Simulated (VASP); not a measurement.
# BN (I-4m2) in VASP: single point with PBE

Aim: the single point of BN with PBE.

Program: VASP 6.6.1. These are calculated values, not measurements. Logs are shortened: lines on timing, memory, paths and dates and some standing lists are left out, and cuts for length are marked.

## (1) The cell of the first run

The structure is tetragonal, space group I-4m2 (No. 119). Conventional cell: a = 2.537 Å, b = 2.537 Å, c = 3.640 Å, α = 90.00°, β = 90.00°, γ = 90.00°. Within 2.1 Å of B (site symmetry -4m2) lie 4 N at 1.56 Å. Within 2.1 Å of N (site symmetry -4m2) lie 4 B at 1.56 Å.

## (2) Single point, PBE

INCAR reads:

```
  PREC = Accurate
  ENCUT = 600
  EDIFF = 1E-6
  ISMEAR = 0
  SIGMA = 0.01
  LREAL = F
  LASPH = T
  NELM = 120
  ALGO = Normal
  ISIF = 2
  LWAVE = F
  LCHARG = F
  GGA = PE
  NBANDS = 11
  GGA_COMPAT = F
```

KPOINTS reads:

```
Automatic mesh
0
Gamma
  10 10 10
```

POSCAR reads:

```
BN
1.0
    0.0000000000      1.7942351449      1.8201757874
    1.7942351449      0.0000000000      1.8201757874
    1.7942351449      1.7942351449      0.0000000000
B N
1 1
Direct
    0.0000000000      0.0000000000      0.0000000000
    0.2500000000      0.2500000000      0.2500000000
```

Potentials or basis: VASP PAW PBE potentials, release 64 (B, N).

On the command line:

```sh
$ cat potpaw_PBE.64/B/POTCAR potpaw_PBE.64/N/POTCAR > POTCAR
$ mpirun -np 1 vasp_std > vasp.out
```

OUTCAR:

```text
PREC = Accurate
   ENCUT = 600
   EDIFF = 1E-6
   ISMEAR = 0
   LREAL = F
   LASPH = T
   NELM = 120
   ISIF = 2
   GGA = PE

 ion  position               nearest neighbor table
   1  0.000  0.000  0.000-   2 1.56   2 1.56   2 1.56   2 1.56
   2  0.250  0.250  0.250-   1 1.56   1 1.56   1 1.56   1 1.56

  LATTYP: Found a body centered tetragonal cell.
 ALAT       =     2.5374316760
 C/A-ratio  =     1.4346599395

  Lattice vectors:

 A1 = (  -1.7942351449,   0.0000000000,   1.8201757874)
 A2 = (   1.7942351449,   0.0000000000,   1.8201757874)
 A3 = (   0.0000000000,   1.7942351449,  -1.8201757874)

Analysis of symmetry for initial positions (statically):
=====================================================================
 Subroutine PRICEL returns:
 Original cell was already a primitive cell.

 Routine SETGRP: Setting up the symmetry group for a
 body centered tetragonal supercell.

 Subroutine GETGRP returns: Found  8 space group operations
 (whereof  8 operations were pure point group operations)
 out of a pool of 16 trial point group operations.

The static configuration has the point symmetry D_2d.

Analysis of symmetry for dynamics (positions and initial velocities):
=====================================================================
 Subroutine PRICEL returns:
 Original cell was already a primitive cell.

 Routine SETGRP: Setting up the symmetry group for a
 body centered tetragonal supercell.

 Subroutine GETGRP returns: Found  8 space group operations
 (whereof  8 operations were pure point group operations)
 out of a pool of 16 trial point group operations.

The dynamic configuration has the point symmetry D_2d.

 Subroutine INISYM returns: Found  8 space group operations
 (whereof  8 operations are pure point group operations),
 and found     1 'primitive' translations

----------------------------------------------------------------------------------------

                                     Primitive cell

  volume of cell :      11.7193

  direct lattice vectors                    reciprocal lattice vectors
     0.000000000  1.794235145  1.820175787    -0.278670274  0.278670274  0.274698743
     1.794235145  0.000000000  1.820175787     0.278670274 -0.278670274  0.274698743
     1.794235145  1.794235145  0.000000000     0.278670274  0.278670274 -0.274698743

  length of vectors
     2.555840303  2.555840303  2.537431676     0.480389053  0.480389053  0.480389053

  position of ions in fractional coordinates (direct lattice)
     0.000000000  0.000000000  0.000000000
     0.250000000  0.250000000  0.250000000

  ion indices of the primitive-cell ions
   primitive index   ion index
                 1           1
                 2           2

----------------------------------------------------------------------------------------

 KPOINTS: Automatic mesh

Automatic generation of k-mesh.
 Grid dimensions read from file:
 generate k-points for:   10   10   10

 Generating k-lattice:

  Cartesian coordinates                     Fractional coordinates (reciprocal lattice)
    -0.027867027  0.027867027  0.027469874     0.100000000  0.000000000  0.000000000
     0.027867027 -0.027867027  0.027469874     0.000000000  0.100000000  0.000000000
     0.027867027  0.027867027 -0.027469874    -0.000000000 -0.000000000  0.100000000

  Length of vectors
     0.048038905  0.048038905  0.048038905

  Shift w.r.t. Gamma in fractional coordinates (k-lattice)
     0.000000000  0.000000000  0.000000000

 Subroutine IBZKPT returns following result:
 ===========================================

 Found    102 irreducible k-points:

 Following reciprocal coordinates:
            Coordinates               Weight
  0.000000  0.000000  0.000000      1.000000
  0.100000  0.000000  0.000000      8.000000
  0.200000  0.000000  0.000000      8.000000
  0.300000  0.000000  0.000000      8.000000
  0.400000  0.000000  0.000000      8.000000
  0.500000  0.000000  0.000000      4.000000
[... 16 lines left out ...]
  0.300000  0.300000  0.000000      2.000000
  0.400000  0.300000  0.000000      8.000000
 [... further k-points ...]
   k-points           NKPTS =    102   k-points in BZ     NKDIM =    102   number of bands    NBANDS=     11
   number of dos      NEDOS =    301   number of ions     NIONS =      2
   total plane-waves  NPLWV =   8000
   dimension x,y,z NGX =    20 NGY =   20 NGZ =   20
   dimension x,y,z NGXF=    40 NGYF=   40 NGZF=   40
   ions per type =               1   1
   NGX,Y,Z   is equivalent  to a cutoff of  13.01, 13.01, 13.10 a.u.
   NGXF,Y,Z  is equivalent  to a cutoff of  26.02, 26.02, 26.21 a.u.
 SYSTEM =  unknown system
   PREC   = accura    normal or accurate (medium, high low for compatibility)
   ISTART =      0    job   : 0-new  1-cont  2-samecut
   ICHARG =      2    charge: 1-file 2-atom 10-const
   ISPIN  =      1    spin polarized calculation?
   LNONCOLLINEAR =      F non collinear calculations
   LSORBIT =      F    spin-orbit coupling
   LASPH  =      T    aspherical Exc in radial PAW
   ENCUT  =  600.0 eV  44.10 Ry    6.64 a.u.   5.10  5.10  5.07*2*pi/ulx,y,z
   NELM   =    120;   NELMIN=  2; NELMDL= -5     # of ELM steps
   EDIFF  = 0.1E-05   stopping-criterion for ELM
   LREAL  =      F    real-space projection
   EDIFFG = 0.1E-04   stopping-criterion for IOM
   NSW    =      0    number of steps for IOM
   IBRION =     -1    ionic relax: 0-MD 1-quasi-New 2-CG
   NFREE  =      0    steps in history (QN), initial steepest desc. (CG)
   ISIF   =      2    stress and relaxation
   ISYM   =      2    0-nonsym 1-usesym 2-fastsym
   POTIM  = 0.5000    time-step for ionic-motion
   TEBEG  =    0.0;   TEEND  =   0.0 temperature during run
   PSTRESS=    0.0 pullay stress
   NELECT =       8.0000    total number of electrons
   NUPDOWN=      -1.0000    fix difference up-down
   EMIN   =  10.00;   EMAX   =-10.00  energy-range for DOS
   EFERMI =   0.00;   METHOD = LEGACY
   ISMEAR =     0;   SIGMA  =   0.01  broadening in eV -4-tet -1-fermi 0-gaus
   EFERMI_NEDOS =   21; number of points for ismear=-14 and -15
   IALGO  =     38    algorithm
   IMIX   =      4    mixing-type and parameters
     AMIX     =   0.40;   BMIX     =  1.00
     AMIX_MAG =   1.60;   BMIX_MAG =  1.00
  volume/ion in A,a.u.               =       5.86        39.54
  Fermi-wavevector in a.u.,A,eV,Ry     =   1.441465  2.723974 28.270481  2.077822
  Thomas-Fermi vector in A             =   2.560094
   LORBIT       =      0    0 simple, 1 ext, 2 COOP (PROOUT), +10 PAW based schemes
   GGA     = PE    functional components
   LHFCALC =     F    Hartree Fock is set to
   AEXX    =    0.0000 exact exchange contribution
   IVDW    =     0    specifies the selected vdW correction
   LEPSILON=     F    determine dielectric tensor
   LRPA    =     F    only Hartree local field effects (RPA)
 non-spin polarized calculation
 Gauss-broadening in eV      SIGMA  =   0.01
  energy-cutoff  :      600.00
  volume of cell :       11.72
 maximum number of plane-waves:       399
   NGX = 11   NGY = 11   NGZ = 11

 number of electron       7.9999999 magnetization

 Free energy of the ion-electron system (eV)
  ---------------------------------------------------
  ext. energy  EPLUGINS =         0.00000000
  ---------------------------------------------------
  free energy    TOTEN  =       -17.44739983 eV

  energy without entropy =      -17.44739983  energy(sigma->0) =      -17.44739983

 E-fermi :   7.7448     XC(G=0): -12.8607

 val. band max:        7.5474170035   @ k =   0.0000   0.0000   0.0000
 cond. band min:      11.8840803171   @ k =   0.5000   0.0000   0.5000
 fundamental gap:      4.3366633135
 Fermi energy:         7.7447515497

 k-point     1 :       0.0000    0.0000    0.0000
  band No.  band energies     occupation
      1     -12.8204      2.00000
      2       7.4014      2.00000
      3       7.5474      2.00000
      4       7.5474      2.00000
      5      16.3231      0.00000
      6      16.3231      0.00000
      7      16.4256      0.00000
      8      17.9734      0.00000
      9      32.3983      0.00000
     10      34.9581      0.00000
     11      35.4789      0.00000

 k-point     2 :       0.1000    0.0000    0.0000
  band No.  band energies     occupation
      1     -12.5758      2.00000
      2       6.2192      2.00000
      3       7.1898      2.00000
      4       7.2991      2.00000
      5      16.6041      0.00000
      6      16.7142      0.00000
      7      16.8150      0.00000
      8      18.7576      0.00000
      9      32.0546      0.00000
     10      32.4877      0.00000
     11      32.9996      0.00000

 k-point     3 :       0.2000    0.0000    0.0000
  band No.  band energies     occupation
      1     -11.8556      2.00000
      2       3.4920      2.00000
      3       6.5935      2.00000
      4       6.7415      2.00000
      5      17.0043      0.00000
      6      17.5356      0.00000
      7      17.5852      0.00000
      8      20.4095      0.00000
      9      31.0071      0.00000
     10      31.4329      0.00000
     11      31.4355      0.00000

 k-point     4 :       0.3000    0.0000    0.0000
  band No.  band energies     occupation
      1     -10.7169      2.00000
      2       0.5176      2.00000
      3       5.9919      2.00000
      4       6.1783      2.00000
      5      17.3458      0.00000
      6      18.1277      0.00000
      7      18.1449      0.00000
      8      21.7973      0.00000
      9      30.8259      0.00000
     10      31.5079      0.00000
     11      31.5935      0.00000
[... 239 lines left out ...]
 k-point    22 :      -0.2000    0.2000    0.0000
  band No.  band energies     occupation
      1     -10.3186      2.00000
      2       1.2425      2.00000
      3       3.1183      2.00000
      4       6.3017      2.00000
      5      18.3194      0.00000
      6      18.5067      0.00000
      7      18.9294      0.00000
      8      21.2399      0.00000
      9      28.9827      0.00000
     10      30.0766      0.00000
     11      34.5723      0.00000

 k-point    23 :       0.3000    0.3000    0.0000
  band No.  band energies     occupation
      1     -10.0874      2.00000
      2       2.1284      2.00000
      3       3.9144      2.00000
      4       3.9144      2.00000
      5      13.7749      0.00000
      6      18.4759      0.00000
      7      22.3042      0.00000
      8      22.3042      0.00000
      9      26.1457      0.00000
     10      34.9263      0.00000
     11      39.7765      0.00000

 k-point    24 :       0.4000    0.3000    0.0000
  band No.  band energies     occupation
      1      -9.0883      2.00000
      2       0.6122      2.00000
      3       2.9940      2.00000
      4       3.5127      2.00000
      5      13.7605      0.00000
      6      18.3718      0.00000
      7      23.0391      0.00000
      8      23.1665      0.00000
      9      27.1386      0.00000
     10      34.6449      0.00000
     11      39.5653      0.00000

 [... further k-points ...]
[... 5 lines left out ...]
  --------------------------------------------------------------------------------------
  -------------------------------------------------------------------------------------
  Total        0.6633203      0.6633203     -0.0006337      0.0000000     -0.0000000      0.0000000
  in kB       90.6842368     90.6842368     -0.0866358      0.0000000     -0.0000000      0.0000000
  external PRESSURE =      60.4272793 kB  Pullay stress =       0.0000000 kB

 VOLUME and BASIS-vectors are now :
 -----------------------------------------------------------------------------
  energy-cutoff  :      600.00
  volume of cell :       11.72
      direct lattice vectors                 reciprocal lattice vectors
     0.000000000  1.794235145  1.820175787    -0.278670274  0.278670274  0.274698743
     1.794235145  0.000000000  1.820175787     0.278670274 -0.278670274  0.274698743
     1.794235145  1.794235145  0.000000000     0.278670274  0.278670274 -0.274698743

 POSITION                                       TOTAL-FORCE (eV/Angst)
 -----------------------------------------------------------------------------------
      0.00000      0.00000      0.00000        -0.000000     -0.000000      0.000000
      0.89712      0.89712      0.91009         0.000000      0.000000     -0.000000
 -----------------------------------------------------------------------------------
    total drift:                               -0.000000     -0.000000      0.000001

  FREE ENERGIE OF THE ION-ELECTRON SYSTEM (eV)
  ---------------------------------------------------
  free  energy   TOTEN  =       -17.4473998308 eV

  energy  without entropy=      -17.4473998308  energy(sigma->0) =      -17.44739983
```

Wall time 9.6 s (1 thread of Intel Xeon 8481C, shared host); peak memory 0.13 GiB.

What came out:

```yaml
Free_energy: -17.4474 eV
Pressure: 6.0 GPa
Band_gap_on_the_k_mesh: 4.34 eV (least direct gap 8.78 eV)
```

Stress tensor (GPa, compression positive):
```
 9.07  0.00  0.00
 0.00  9.07  0.00
 0.00  0.00 -0.01
```

Caveat: the stress differs along the axes, from -0 to 9 GPa. A k mesh can miss the band edges.
